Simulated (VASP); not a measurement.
# Ni (Fm-3m) in VASP: further runs, part 2 of 2

VASP 6.6.1.

### 3 Single point, HSE06

This run uses another cell than the first one, of 11.24 Å³/atom.

The input, POSCAR:

```
Ni
1.0
    0.0000000000      1.7780947537      1.7780947537
    1.7780947537      0.0000000000      1.7780947537
    1.7780947537      1.7780947537      0.0000000000
Ni
1
Direct
    0.0000000000      0.0000000000      0.0000000000
```

The input, INCAR.step1:

```
PREC = Accurate
ENCUT = 510
EDIFF = 1E-5
ISMEAR = -1
SIGMA = 0.1
LREAL = False
LASPH = True
NELM = 120
ALGO = Normal
ISIF = 2
LWAVE = True
LCHARG = False
GGA = PE
NBANDS = 15
GGA_COMPAT = False
```

The input, INCAR.step2:

```
PREC = Accurate
ENCUT = 510
EDIFF = 1E-6
ISMEAR = -1
SIGMA = 0.1
LREAL = False
LASPH = True
NELM = 120
ALGO = Normal
ISIF = 2
LWAVE = False
LCHARG = False
GGA = PE
LHFCALC = True
HFSCREEN = 0.2079
PRECFOCK = Normal
ISTART = 1
NBANDS = 15
GGA_COMPAT = False
```

The input, KPOINTS:

```
Automatic mesh
0
Gamma
  6 6 6
```

Potentials or basis: VASP PAW PBE potentials, release 64 (Ni_sv_GW).

Launch:

```bash
$ cat potpaw_PBE.64/Ni_sv_GW/POTCAR > POTCAR
$ cp INCAR.step1 INCAR
$ mpirun -np 1 vasp_std > vasp.out
$ cp INCAR.step2 INCAR
$ mpirun -np 1 vasp_std > vasp.out
```

OUTCAR:

```text
PREC = Accurate
   ENCUT = 510
   EDIFF = 1E-6
   ISMEAR = -1
   LREAL = False
   LASPH = True
   NELM = 120
   ISIF = 2
   GGA = PE
   LHFCALC = True
   HFSCREEN = 0.2079
   PRECFOCK = Normal
   ISTART = 1

 ion  position               nearest neighbor table
   1  0.000  0.000  0.000-

  LATTYP: Found a face centered cubic cell.
 ALAT       =     3.5561895074

  Lattice vectors:

 A1 = (   0.0000000000,   1.7780947537,   1.7780947537)
 A2 = (   1.7780947537,   0.0000000000,   1.7780947537)
 A3 = (   1.7780947537,   1.7780947537,   0.0000000000)

Analysis of symmetry for initial positions (statically):
=====================================================================
 Subroutine PRICEL returns:
 Original cell was already a primitive cell.

 Routine SETGRP: Setting up the symmetry group for a
 face centered cubic supercell.

 Subroutine GETGRP returns: Found 48 space group operations
 (whereof 48 operations were pure point group operations)
 out of a pool of 48 trial point group operations.

The static configuration has the point symmetry O_h .
[... 166 lines left out ...]
  band No.  band energies     occupation
      1    -101.7545      2.00000
      2     -60.4220      2.00000
      3     -60.4220      2.00000
      4     -60.4220      2.00000
      5      -2.6681      2.00000
      6       4.1844      2.00000
      7       4.1844      2.00000
      8       4.1844      2.00000
      9       4.8382      2.00000
     10       4.8383      2.00000
     11      31.4566      0.00000
     12      35.5747      0.00000
     13      35.5748      0.00000
     14      35.5748      0.00000
[... 257 lines left out ...]
      2     -60.6207      2.00000
      3     -60.5534      2.00000
      4     -60.5203      2.00000
      5       2.0013      2.00000
      6       2.8306      2.00000
      7       4.6662      2.00000
      8       5.1104      2.00000
      9       6.8704      0.01887
     10      13.2782      0.00000
     11      17.5937      0.00000
     12      18.4920      0.00000
     13      20.0829      0.00000
     14      33.8620      0.00000
     15      37.3629      0.00000

------------------------ aborting loop because EDIFF is reached ----------------------------------------

  FORCE on cell =-STRESS in cart. coord.  units (eV):
  Direction    XX          YY          ZZ          XY          YZ          ZX
  --------------------------------------------------------------------------------------
  -------------------------------------------------------------------------------------
  Total       -1.2184352     -1.2184352     -1.2184352      0.0000000      0.0000000      0.0000000
  in kB     -173.6274292   -173.6274292   -173.6274292      0.0000000      0.0000000      0.0000000
  external PRESSURE =    -173.6274292 kB  Pullay stress =       0.0000000 kB

 VOLUME and BASIS-vectors are now :
 -----------------------------------------------------------------------------
  energy-cutoff  :      510.00
  volume of cell :       11.24
      direct lattice vectors                 reciprocal lattice vectors
     0.000000000  1.778094754  1.778094754    -0.281199862  0.281199862  0.281199862
     1.778094754  0.000000000  1.778094754     0.281199862 -0.281199862  0.281199862
     1.778094754  1.778094754  0.000000000     0.281199862  0.281199862 -0.281199862

 POSITION                                       TOTAL-FORCE (eV/Angst)
 -----------------------------------------------------------------------------------
      0.00000      0.00000      0.00000        -0.000000     -0.000000      0.000000
 -----------------------------------------------------------------------------------
    total drift:                               -0.000001     -0.000000     -0.000001

  FREE ENERGIE OF THE ION-ELECTRON SYSTEM (eV)
  ---------------------------------------------------
  free  energy   TOTEN  =        -5.1831340375 eV

  energy  without entropy=       -5.1323848297  energy(sigma->0) =       -5.15775943
```

OUTCAR.step1:

```text
PREC = Accurate
   ENCUT = 510
   EDIFF = 1E-5
   ISMEAR = -1
   LREAL = False
[... 493 lines left out ...]

 POSITION                                       TOTAL-FORCE (eV/Angst)
 -----------------------------------------------------------------------------------
      0.00000      0.00000      0.00000         0.000000      0.000000      0.000000
 -----------------------------------------------------------------------------------
    total drift:                                0.000000      0.000000      0.000000

  FREE ENERGIE OF THE ION-ELECTRON SYSTEM (eV)
  ---------------------------------------------------
  free  energy   TOTEN  =        -6.4123410993 eV

  energy  without entropy=       -6.3248719538  energy(sigma->0) =       -6.36860653
```

OSZICAR.step1:

```text
N       E                     dE             d eps       ncg     rms          rms(c)
DAV:   1     0.122501007559E+03    0.12250E+03   -0.10048E+04   667   0.378E+03
DAV:   2    -0.598306274234E+01   -0.12848E+03   -0.12197E+03   727   0.938E+02
DAV:   3    -0.904383795954E+01   -0.30608E+01   -0.30574E+01   678   0.116E+02
DAV:   4    -0.907779511134E+01   -0.33957E-01   -0.33956E-01   608   0.791E+00
DAV:   5    -0.907957724860E+01   -0.17821E-02   -0.17821E-02   730   0.194E+00    0.144E+01
DAV:   6    -0.803415502981E+01    0.10454E+01   -0.16738E+01   558   0.352E+02    0.106E+01
DAV:   7    -0.649381785839E+01    0.15403E+01   -0.62606E+00   542   0.183E+02    0.251E+00
DAV:   8    -0.641435811316E+01    0.79460E-01   -0.96149E-02   834   0.196E+01    0.459E-01
DAV:   9    -0.641227778439E+01    0.20803E-02   -0.70286E-03   652   0.649E+00    0.903E-02
DAV:  10    -0.641240263202E+01   -0.12485E-03   -0.22668E-04   840   0.102E+00    0.691E-02
DAV:  11    -0.641234084914E+01    0.61783E-04   -0.51954E-05   734   0.587E-01    0.228E-03
DAV:  12    -0.641234109933E+01   -0.25019E-06   -0.54491E-07   338   0.639E-02
   1 F= -.64123411E+01 E0= -.63686065E+01  d E =-.874691E-01
```

It took 14 min on 1 thread of Intel Xeon Platinum 8259CL at 2.50GHz (Skylake/Cascade Lake), shared host; peak memory 0.23 GiB.

What came out:

```
Free energy            : -5.1831 eV
Pressure               : -17.4 GPa
Band gap on the k mesh : zero (bands 9 and 10 overlap by 2.03 eV)
```

Caveat: the k points lie up to 0.51 Å⁻¹ apart, too coarse for converged energies and pressures of a metal; the PAW data sets were made with another functional, which shifts forces and pressure a little; the run has no spin polarisation.

### 4 Single point, HSE06

The input, POSCAR:

```
Ni
1.0
    0.0000000000      1.7068933900      1.7068933900
    1.7068933900      0.0000000000      1.7068933900
    1.7068933900      1.7068933900      0.0000000000
Ni
1
Direct
    0.0000000000      0.0000000000      0.0000000000
```

The input, INCAR.step1:

```
PREC = Accurate ; ENCUT = 510
EDIFF = 1E-5 ; ISMEAR = -1
SIGMA = 0.1 ; LREAL = F
LASPH = T ; NELM = 120
ALGO = Normal ; ISIF = 2
LWAVE = T ; LCHARG = F
GGA = PE ; NBANDS = 15
GGA_COMPAT = F
```

The input, INCAR.step2:

```
PREC = Accurate ; ENCUT = 510
EDIFF = 1E-6 ; ISMEAR = -1
SIGMA = 0.1 ; LREAL = F
LASPH = T ; NELM = 120
ALGO = Normal ; ISIF = 2
LWAVE = F ; LCHARG = F
GGA = PE ; LHFCALC = T
HFSCREEN = 0.2079 ; PRECFOCK = Normal
ISTART = 1 ; NBANDS = 15
GGA_COMPAT = F
```

The input, KPOINTS:

```
regular mesh
0
Gamma
  6 6 6
```

Launch:

```bash
$ cat potpaw_PBE.64/Ni_sv_GW/POTCAR > POTCAR
$ cp INCAR.step1 INCAR
$ mpirun -np 1 vasp_std > vasp.out
$ cp INCAR.step2 INCAR
$ mpirun -np 1 vasp_std > vasp.out
```

It took 11 min on 1 thread of AMD EPYC 9R45 (Zen 5), shared host; peak memory 0.2 GiB.

Results (log left out):

| Item | Value |
| --- | --- |
| Free energy | -5.1974 eV |
| Pressure | 7.2 GPa |
| Band gap on the k mesh | zero (bands 9 and 10 overlap by 2.25 eV) |

Levels at points of the mesh, in eV from the Fermi level:
```csv
k point,band 6,band 7,band 8,band 9,band 10,band 11,band 12,band 13
"(0.00, 0.00, 0.00)",-2.63,-2.63,-2.63,-1.72,-1.72,26.12,31.16,31.16
"(0.50, 0.00, 0.00)",-2.97,-2.97,-0.16,-0.16,0.33,8.37,24.58,28.65
"(0.50, 0.50, 0.00)",-4.93,-0.73,0.53,0.53,3.64,11.99,17.67,17.67
```

Caveat: the k points lie up to 0.53 Å⁻¹ apart, too coarse for converged energies and pressures of a metal; the PAW data sets were made with another functional, which shifts forces and pressure a little; the run has no spin polarisation.
